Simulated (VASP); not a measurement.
# ZnSe (F-43m) in VASP: a series of runs

ZnSe is run at these levels: LDA; tasks: single point.

All numbers are computed with VASP 6.6.1; they aren't measurements. Logs are shortened: lines on timing, memory, paths and dates and some standing lists are left out, and cuts for length are marked.

## (1) The cell of the first run

The structure is cubic, space group F-43m (No. 216). The conventional cell has a = 5.830 Å, b = 5.830 Å, c = 5.830 Å, α = 90.00°, β = 90.00°, γ = 90.00°. Within 3.3 Å of Zn (site symmetry -43m) lie 4 Se at 2.52 Å. Within 3.3 Å of Se (site symmetry -43m) lie 4 Zn at 2.52 Å.

## (2) Single point, LDA

File INCAR:

```
ALGO     = Normal         # electronic algorithm
EDIFF    = 1E-6           # SCF threshold, eV
ENCUT    = 500            # plane-wave cutoff, eV
GGA_COMPAT= F            
ISIF     = 2              # what is computed and relaxed
ISMEAR   = 0              # smearing method
LASPH    = T              # aspherical terms in the spheres
LCHARG   = F              # write CHGCAR
LREAL    = F              # projectors in reciprocal space
LWAVE    = F              # write WAVECAR
NBANDS   = 16             # bands
NELM     = 120            # most SCF steps
PREC     = Accurate       # precision mode
SIGMA    = 0.02           # smearing width, eV
```

File KPOINTS:

```
k-points
0
Gamma
  8 8 8
```

File POSCAR:

```
ZnSe
1.0
    0.0000000000      2.9150000000      2.9150000000
    2.9150000000      0.0000000000      2.9150000000
    2.9150000000      2.9150000000      0.0000000000
Zn Se
1 1
Direct
    0.0000000000      0.0000000000      0.0000000000
    0.2500000000      0.2500000000      0.2500000000
```

Potentials or basis: VASP PAW LDA potentials, release 64 (Zn, Se).

Launch:

```sh
> cat potpaw_LDA.64/Zn/POTCAR potpaw_LDA.64/Se/POTCAR > POTCAR
> mpirun -np 1 vasp_std > vasp.out
```

OUTCAR:

```text
EDIFF = 1E-6
   ENCUT = 500
   ISIF = 2
   ISMEAR = 0
   LASPH = T
   LREAL = F
   NELM = 120
   PREC = Accurate

 ion  position               nearest neighbor table
   1  0.000  0.000  0.000-   2 2.52   2 2.52   2 2.52   2 2.52
   2  0.250  0.250  0.250-   1 2.52   1 2.52   1 2.52   1 2.52

  LATTYP: Found a face centered cubic cell.
 ALAT       =     5.8300000000

  Lattice vectors:

 A1 = (   0.0000000000,   2.9150000000,   2.9150000000)
 A2 = (   2.9150000000,   0.0000000000,   2.9150000000)
 A3 = (   2.9150000000,   2.9150000000,   0.0000000000)

Analysis of symmetry for initial positions (statically):
=====================================================================
 Subroutine PRICEL returns:
 Original cell was already a primitive cell.

 Routine SETGRP: Setting up the symmetry group for a
 face centered cubic supercell.

 Subroutine GETGRP returns: Found 24 space group operations
 (whereof 24 operations were pure point group operations)
 out of a pool of 48 trial point group operations.

The static configuration has the point symmetry T_d .

Analysis of symmetry for dynamics (positions and initial velocities):
=====================================================================
 Subroutine PRICEL returns:
 Original cell was already a primitive cell.

 Routine SETGRP: Setting up the symmetry group for a
 face centered cubic supercell.

 Subroutine GETGRP returns: Found 24 space group operations
 (whereof 24 operations were pure point group operations)
 out of a pool of 48 trial point group operations.

The dynamic configuration has the point symmetry T_d .

 Subroutine INISYM returns: Found 24 space group operations
 (whereof 24 operations are pure point group operations),
 and found     1 'primitive' translations

----------------------------------------------------------------------------------------

                                     Primitive cell

  volume of cell :      49.5388

  direct lattice vectors                    reciprocal lattice vectors
     0.000000000  2.915000000  2.915000000    -0.171526587  0.171526587  0.171526587
     2.915000000  0.000000000  2.915000000     0.171526587 -0.171526587  0.171526587
     2.915000000  2.915000000  0.000000000     0.171526587  0.171526587 -0.171526587

  length of vectors
     4.122432534  4.122432534  4.122432534     0.297092763  0.297092763  0.297092763

[... 77 lines left out ...]
   LASPH  =      T    aspherical Exc in radial PAW
   ENCUT  =  500.0 eV  36.75 Ry    6.06 a.u.   7.52  7.52  7.52*2*pi/ulx,y,z
   NELM   =    120;   NELMIN=  2; NELMDL= -5     # of ELM steps
   EDIFF  = 0.1E-05   stopping-criterion for ELM
   LREAL  =      F    real-space projection
   EDIFFG = 0.1E-04   stopping-criterion for IOM
   NSW    =      0    number of steps for IOM
   IBRION =     -1    ionic relax: 0-MD 1-quasi-New 2-CG
   NFREE  =      0    steps in history (QN), initial steepest desc. (CG)
   ISIF   =      2    stress and relaxation
   ISYM   =      2    0-nonsym 1-usesym 2-fastsym
   POTIM  = 0.5000    time-step for ionic-motion
   TEBEG  =    0.0;   TEEND  =   0.0 temperature during run
   PSTRESS=    0.0 pullay stress
   NELECT =      18.0000    total number of electrons
   NUPDOWN=      -1.0000    fix difference up-down
   EMIN   =  10.00;   EMAX   =-10.00  energy-range for DOS
   EFERMI =   0.00;   METHOD = LEGACY
   ISMEAR =     0;   SIGMA  =   0.02  broadening in eV -4-tet -1-fermi 0-gaus
   EFERMI_NEDOS =   21; number of points for ismear=-14 and -15
   IALGO  =     38    algorithm
   IMIX   =      4    mixing-type and parameters
     AMIX     =   0.40;   BMIX     =  1.00
     AMIX_MAG =   1.60;   BMIX_MAG =  1.00
  volume/ion in A,a.u.               =      24.77       167.15
  Fermi-wavevector in a.u.,A,eV,Ry     =   1.168200  2.207577 18.567744  1.364691
  Thomas-Fermi vector in A             =   2.304690
   LORBIT       =      0    0 simple, 1 ext, 2 COOP (PROOUT), +10 PAW based schemes
   GGA     = CA    functional components
   LHFCALC =     F    Hartree Fock is set to
   AEXX    =    0.0000 exact exchange contribution
   IVDW    =     0    specifies the selected vdW correction
   LEPSILON=     F    determine dielectric tensor
   LRPA    =     F    only Hartree local field effects (RPA)
 non-spin polarized calculation
 Gauss-broadening in eV      SIGMA  =   0.02
  energy-cutoff  :      500.00
  volume of cell :       49.54
 maximum number of plane-waves:      1283
   NGX = 15   NGY = 15   NGZ = 15

 number of electron      17.9999990 magnetization

 Free energy of the ion-electron system (eV)
  ---------------------------------------------------
  ext. energy  EPLUGINS =         0.00000000
  ---------------------------------------------------
  free energy    TOTEN  =        -7.21911280 eV

  energy without entropy =       -7.21911280  energy(sigma->0) =       -7.21911280

 E-fermi :   0.8999     XC(G=0):  -9.3287

 val. band max:        0.8019263737   @ k =   0.0000   0.0000   0.0000
 cond. band min:       1.5411221194   @ k =   0.0000   0.0000   0.0000
 fundamental gap:      0.7391957457
 Fermi energy:         0.8998763445

 k-point     1 :       0.0000    0.0000    0.0000
  band No.  band energies     occupation
      1     -11.9841      2.00000
      2      -5.6027      2.00000
      3      -5.6027      2.00000
      4      -5.6027      2.00000
      5      -5.3137      2.00000
      6      -5.3137      2.00000
[... 433 lines left out ...]
      3      -5.4898      2.00000
      4      -5.3351      2.00000
      5      -5.3070      2.00000
      6      -5.1395      2.00000
[... 8 lines left out ...]
     15      13.0746      0.00000
     16      13.8094      0.00000

 [... further k-points ...]

------------------------ aborting loop because EDIFF is reached ----------------------------------------

  FORCE on cell =-STRESS in cart. coord.  units (eV):
  Direction    XX          YY          ZZ          XY          YZ          ZX
  --------------------------------------------------------------------------------------
  -------------------------------------------------------------------------------------
  Total       -2.1775463     -2.1775463     -2.1775463      0.0000000      0.0000000      0.0000000
  in kB      -70.4258834    -70.4258834    -70.4258834      0.0000000      0.0000000      0.0000000
  external PRESSURE =     -70.4258834 kB  Pullay stress =       0.0000000 kB

 VOLUME and BASIS-vectors are now :
 -----------------------------------------------------------------------------
  energy-cutoff  :      500.00
  volume of cell :       49.54
      direct lattice vectors                 reciprocal lattice vectors
     0.000000000  2.915000000  2.915000000    -0.171526587  0.171526587  0.171526587
     2.915000000  0.000000000  2.915000000     0.171526587 -0.171526587  0.171526587
     2.915000000  2.915000000  0.000000000     0.171526587  0.171526587 -0.171526587

 POSITION                                       TOTAL-FORCE (eV/Angst)
 -----------------------------------------------------------------------------------
      0.00000      0.00000      0.00000         0.000000      0.000000      0.000000
      1.45750      1.45750      1.45750        -0.000000     -0.000000     -0.000000
 -----------------------------------------------------------------------------------
    total drift:                               -0.000000     -0.000000      0.000000

  FREE ENERGIE OF THE ION-ELECTRON SYSTEM (eV)
  ---------------------------------------------------
  free  energy   TOTEN  =        -7.2191127964 eV

  energy  without entropy=       -7.2191127964  energy(sigma->0) =       -7.21911280
```

OSZICAR:

```text
N       E                     dE             d eps       ncg     rms          rms(c)
DAV:   1     0.832815352782E+02    0.83282E+02   -0.86194E+03   928   0.121E+03
DAV:   2    -0.210784229080E+01   -0.85389E+02   -0.80664E+02  1048   0.240E+02
DAV:   3    -0.747989819518E+01   -0.53721E+01   -0.53537E+01  1096   0.601E+01
DAV:   4    -0.752629963782E+01   -0.46401E-01   -0.46396E-01  1208   0.604E+00
DAV:   5    -0.752654253772E+01   -0.24290E-03   -0.24290E-03  1080   0.382E-01    0.411E+00
DAV:   6    -0.724699159379E+01    0.27955E+00   -0.55061E-01  1352   0.225E+01    0.318E+00
DAV:   7    -0.722390599227E+01    0.23086E-01   -0.12685E-01  1128   0.337E+00    0.134E+00
DAV:   8    -0.721960540412E+01    0.43006E-02   -0.28833E-03  1336   0.596E-01    0.357E-01
DAV:   9    -0.721909886930E+01    0.50653E-03   -0.83583E-04  1088   0.227E-01    0.597E-02
DAV:  10    -0.721911388372E+01   -0.15014E-04   -0.70511E-05  1152   0.847E-02    0.127E-02
DAV:  11    -0.721911268281E+01    0.12009E-05   -0.61117E-06  1328   0.466E-02    0.303E-03
DAV:  12    -0.721911279640E+01   -0.11359E-06   -0.11279E-06   616   0.808E-03
   1 F= -.72191128E+01 E0= -.72191128E+01  d E =-.253227E-14
```

It used 27 s of CPU time on 1 thread of Intel Xeon 8481C, on a shared host.

Results:

```
Free energy            : -7.2191 eV
Pressure               : -7.0 GPa
Band gap on the k mesh : 0.74 eV
```

Levels at points of the mesh, in eV from the valence-band top:
```
           k point  band 5  band 6  band 7  band 8  band 9  band 10  band 11  band 12  band 13  band 14
(0.00, 0.00, 0.00)   -6.12   -6.12    0.00    0.00    0.00     0.74     5.71     5.71     5.71     9.31
(0.50, 0.00, 0.00)   -6.10   -5.98   -4.78   -0.76   -0.76     2.22     6.28     6.28     8.08    10.34
(0.50, 0.50, 0.00)   -6.08   -5.97   -4.46   -1.92   -1.92     2.98     3.30     9.92    10.51    10.51
```

Caveat: the cell stands under tension; semilocal functionals underestimate gaps, and a narrow one can read as zero.

## (3) Single point, LDA

This run uses another cell than the first one, of 21.57 Å³/atom.

File INCAR:

```
SYSTEM = ZnSe
PREC = Accurate
ENCUT = 500
EDIFF = 1E-6
ISMEAR = 0
SIGMA = 0.02
LREAL = .FALSE.
LASPH = .TRUE.
NELM = 120
ALGO = Normal
ISIF = 2
LWAVE = .FALSE.
LCHARG = .FALSE.
NBANDS = 16
GGA_COMPAT = .FALSE.
```

File KPOINTS:

```
regular mesh
0
G
  8 8 8
  0 0 0
```

File POSCAR:

```
ZnSe
1.0
    0.0000000000      2.7837691995      2.7837691995
    2.7837691995      0.0000000000      2.7837691995
    2.7837691995      2.7837691995      0.0000000000
Zn Se
1 1
Direct
    0.0000000000      0.0000000000      0.0000000000
    0.2500000000      0.2500000000      0.2500000000
```

Potentials or basis: VASP PAW LDA potentials, release 64 (Zn, Se).

Launch:

```sh
> cat potpaw_LDA.64/Zn/POTCAR potpaw_LDA.64/Se/POTCAR > POTCAR
> mpirun -np 1 vasp_std > vasp.out
```

OUTCAR:

```text
SYSTEM = ZnSe
   PREC = Accurate
   ENCUT = 500
   EDIFF = 1E-6
   ISMEAR = 0
   LREAL = .FALSE.
   LASPH = .TRUE.
   NELM = 120
   ISIF = 2

 ion  position               nearest neighbor table
   1  0.000  0.000  0.000-   2 2.41   2 2.41   2 2.41   2 2.41
   2  0.250  0.250  0.250-   1 2.41   1 2.41   1 2.41   1 2.41

  LATTYP: Found a face centered cubic cell.
 ALAT       =     5.5675383990

  Lattice vectors:

 A1 = (   0.0000000000,   2.7837691995,   2.7837691995)
 A2 = (   2.7837691995,   0.0000000000,   2.7837691995)
 A3 = (   2.7837691995,   2.7837691995,   0.0000000000)

[... 641 lines left out ...]

  FORCE on cell =-STRESS in cart. coord.  units (eV):
  Direction    XX          YY          ZZ          XY          YZ          ZX
  --------------------------------------------------------------------------------------
  -------------------------------------------------------------------------------------
  Total        0.0978171      0.0978171      0.0978171      0.0000000      0.0000000      0.0000000
  in kB        3.6324178      3.6324178      3.6324178      0.0000000      0.0000000      0.0000000
  external PRESSURE =       3.6324178 kB  Pullay stress =       0.0000000 kB

 VOLUME and BASIS-vectors are now :
 -----------------------------------------------------------------------------
  energy-cutoff  :      500.00
  volume of cell :       43.14
      direct lattice vectors                 reciprocal lattice vectors
     0.000000000  2.783769200  2.783769200    -0.179612591  0.179612591  0.179612591
     2.783769200  0.000000000  2.783769200     0.179612591 -0.179612591  0.179612591
     2.783769200  2.783769200  0.000000000     0.179612591  0.179612591 -0.179612591

 POSITION                                       TOTAL-FORCE (eV/Angst)
 -----------------------------------------------------------------------------------
      0.00000      0.00000      0.00000        -0.000000      0.000000     -0.000000
      1.39188      1.39188      1.39188         0.000000     -0.000000      0.000000
 -----------------------------------------------------------------------------------
    total drift:                               -0.000000     -0.000000      0.000000

  FREE ENERGIE OF THE ION-ELECTRON SYSTEM (eV)
  ---------------------------------------------------
  free  energy   TOTEN  =        -7.3716685403 eV

  energy  without entropy=       -7.3716685403  energy(sigma->0) =       -7.37166854
```

stdout:

```text
POSCAR found type information on POSCAR ZnSe
 POSCAR found :  2 types and       2 ions
 scaLAPACK will be used
 LDA part: xc-table for (Slater(with rela. corr.)+CA(PZ))
 , standard interpolation
 POSCAR, INCAR and KPOINTS ok, starting setup
 FFT: planning ... GRIDC
 FFT: planning ... GRID_SOFT
 FFT: planning ... GRID
 WAVECAR not read
 entering main loop
```

Wall time 28 s (1 thread of Intel Xeon 8481C, shared host); peak memory 0.15 GiB.

What came out:

| Quantity | Value |
| --- | --- |
| Free energy | -7.3717 eV |
| Pressure | 0.4 GPa |
| Band gap on the k mesh | 1.29 eV |

Levels at points of the mesh, in eV from the valence-band top:
```
           k point  band 5  band 6  band 7  band 8  band 9  band 10  band 11  band 12  band 13  band 14
(0.00, 0.00, 0.00)   -6.48   -6.48    0.00    0.00    0.00     1.29     5.68     5.68     5.68     9.86
(0.50, 0.00, 0.00)   -6.46   -6.30   -5.64   -0.96   -0.96     2.47     6.27     6.27     8.49    11.01
(0.50, 0.50, 0.00)   -6.42   -6.28   -5.07   -2.40   -2.40     2.69     3.31    10.93    11.46    11.46
```

## (4) Single point, LDA

This run uses another cell than the first one, of 26.07 Å³/atom.

File INCAR:

```
  PREC = Accurate
  ENCUT = 500
  EDIFF = 1E-6
  ISMEAR = 0
  SIGMA = 0.02
  LREAL = False
  LASPH = True
  NELM = 120
  ALGO = Normal
  ISIF = 2
  LWAVE = False
  LCHARG = False
  GGA = CA
  NBANDS = 16
  GGA_COMPAT = False
```

File KPOINTS:

```
Automatic mesh
0
Gamma
  8 8 8
```

File POSCAR:

```
ZnSe
1.0
    0.0000000000      2.9650000000      2.9650000000
    2.9650000000      0.0000000000      2.9650000000
    2.9650000000      2.9650000000      0.0000000000
Zn Se
1 1
Direct
    0.0000000000      0.0000000000      0.0000000000
    0.2500000000      0.2500000000      0.2500000000
```

Launch:

```sh
> cat potpaw_LDA.64/Zn/POTCAR potpaw_LDA.64/Se/POTCAR > POTCAR
> mpirun -np 1 vasp_std > vasp.out
```

It took 12 s on 1 thread of Intel Xeon 8481C, shared host; peak memory 0.16 GiB.

It converged, with:

- Free energy: -7.0917 eV
- Pressure: -8.6 GPa
- Band gap on the k mesh: 0.55 eV

Levels at points of the mesh, in eV from the valence-band top:
| k point | band 6 | band 7 | band 8 | band 9 | band 10 | band 11 | band 12 | band 13 |
| --- | --- | --- | --- | --- | --- | --- | --- | --- |
| (0.00, 0.00, 0.00) | -6.02 | 0.00 | 0.00 | 0.00 | 0.55 | 5.71 | 5.71 | 5.71 |
| (0.50, 0.00, 0.00) | -5.91 | -4.50 | -0.69 | -0.69 | 2.13 | 6.26 | 6.26 | 7.89 |
| (0.50, 0.50, 0.00) | -5.89 | -4.25 | -1.76 | -1.76 | 3.07 | 3.26 | 9.60 | 10.17 |

Caveat: the cell stands under tension; semilocal functionals underestimate gaps, and a narrow one can read as zero.

## (5) Summary

| cell | gap on the mesh (eV) | pressure (GPa) |
| --- | --- | --- |
| a = 4.122 Å, angles 60.0°, 2 atoms | 0.74 | -7.0 |
| a = 3.937 Å, angles 60.0°, 2 atoms | 1.29 | 0.4 |
| a = 4.193 Å, angles 60.0°, 2 atoms | 0.55 | -8.6 |

Alike in all rows: task single point; level LDA; potentials or basis VASP PAW LDA potentials, release 64 (Zn, Se); no spin polarisation; k mesh 8 × 8 × 8; cutoff (eV) 500; smearing gaussian 0.02 eV.

Caveats: the cell stands under tension (at least some runs); semilocal functionals underestimate gaps, and a narrow one can read as zero (at least some runs).

Total energies depend on the potentials used, so only differences within one code and one set of settings carry meaning.
